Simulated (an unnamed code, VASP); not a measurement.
**Ca: VASP beside the unnamed code**

The input POSCAR:

```
Ca
1.0
    6.5782519384      0.0000000000      0.0000000000
   -3.2891259692      5.6969332912      0.0000000000
    0.0000000000      0.0000000000      3.9093497465
Ca
3
Direct
    0.0000000000      0.0000000000      0.0000000000
    0.3333333333      0.6666666667      0.5000000000
    0.6666666667      0.3333333333      0.5000000000
```

File INCAR.step1:

```
PREC = Accurate ; ENCUT = 550
ISMEAR = -1 ; SIGMA = 0.1
LREAL = False ; LASPH = True
NELM = 120 ; NBANDS = 22
GGA = PE ; ALGO = Normal
EDIFF = 1E-5 ; LWAVE = True
LCHARG = False ; GGA_COMPAT = False
```

Contents of INCAR.step2:

```
PREC = Accurate ; ENCUT = 550
EDIFF = 1E-6 ; ISMEAR = -1
SIGMA = 0.1 ; LREAL = False
LASPH = True ; NELM = 120
ALGO = Normal ; ISIF = 2
LWAVE = False ; LCHARG = True
METAGGA = R2SCAN ; LMIXTAU = True
LELF = True ; LVHAR = True
NBANDS = 22 ; ISTART = 1
GGA_COMPAT = False
```

File KPOINTS:

```
Automatic mesh
0
Gamma
  7 7 10
```

Input for the unnamed code:

```yaml
crystal:
  lattice:
    - [6.5782519384, 0.0, 0.0]
    - [-3.2891259692, 5.6969332912, 0.0]
    - [0.0, 0.0, 3.9093497465]
  atoms:
    - { symbol: Ca, position: [0.0, 0.0, 0.0] }
    - { symbol: Ca, position: [0.3333333333, 0.6666666667, 0.5] }
    - { symbol: Ca, position: [0.6666666667, 0.3333333333, 0.5] }
hamiltonian:
  xc: r2scan
  pseudopotentials:
    kind: paw
    paw:
      Ca: "pseudopotentials/Ca.paw"
basis:
  ecutwfc: 500
  fft_grid_basis: typed
kpoints:
  mp_grid: { grid: [7, 7, 10], shift: [0, 0, 0] }
magnetization:
  spin_polarized: false
scf:
  occupations: { method: fermi_dirac, width: 0.1 }
  lower_state_search: "off"
output:
  stress: true
  write_density: true
  write_potential: true
  elf: true
  volumetric_format: npy
```

Alike in both runs: task single point; functional r2SCAN; k mesh 7 × 7 × 10; occupations fermi-dirac, width 0.1 eV; no spin polarisation.

```csv
,VASP,unnamed code
version,VASP 6.6.1,unnamed code
potentials or method,"VASP PAW PBE potentials, release 64 (Ca_sv)","plane waves (500 eV) with PAW, scalar-relativistic"
plane-wave cutoff (eV),550,500
valence electrons in the cell,30,30
```

```csv
,VASP,unnamed code,unnamed code less VASP
pressure (GPa),-1.6,-1.6,-0.04
"traceless stress, the component that is largest in VASP (GPa)",0.19,0.20,+0.002
```

VASP's potentials were made for PBE, not for r2SCAN.

Run times:

- unnamed code: 33 s of wall time on 1 thread of an Intel Xeon Platinum 8259CL (Skylake/Cascade Lake), started by `dft run input.yaml --threads 1 --pin off --max-ram 3584MiB --backend cpu --events-out ev --progress --plain --runs-dir out`.

Each run was timed once on a host shared with other jobs, which can slow it. A time includes anything else that the run computed. The unnamed code was a development build. These times show the scale of the cost.
